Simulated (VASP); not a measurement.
A run of VASP 6.6.1:

Contents of INCAR:

```
  ALGO = Normal
  EDIFF = 1E-6
  ENCUT = 520
  GGA = PS
  ISIF = 2
  ISMEAR = 0
  LASPH = T
  LCHARG = F
  LREAL = F
  LWAVE = F
  NBANDS = 35
  NELM = 80
  PREC = Accurate
  SIGMA = 0.05
```

The input KPOINTS:

```
k-points
0
Gamma
  10 6 10
```

POSCAR

```
WS2
1.0
   -3.1476068045      0.0000000000      0.0000000000
    0.0000000000      5.4518149077      0.0000000000
    1.5738034023     -0.9086358179     -6.3704647422
W S
2 4
Direct
    0.5019257244      0.5007354970      0.0038514488
    0.0000888166     -0.0000639834      0.0001776332
    0.8644719976      0.6136586155      0.7289439951
    0.3916389082      0.1383783531      0.7832778165
    0.1103915139      0.7166272768      0.2207830279
    0.6375830393      0.1993642410      0.2751660785
```

Potentials or basis: VASP PAW PBE potentials, release 64 (W_sv, S).

The run is started by

```bash
$ cat potpaw_PBE.64/W_sv/POTCAR potpaw_PBE.64/S/POTCAR > POTCAR
$ mpirun -np 1 vasp_std > vasp.out
```

Hardware: 1 thread of Intel Xeon 8481C (shared host).

Task: Estimate the wall time of this run.

Result: It took 12 min on 1 thread of Intel Xeon 8481C, on a shared host, peak memory 0.59 GiB. Counts: scf iterations 15, k points 172.
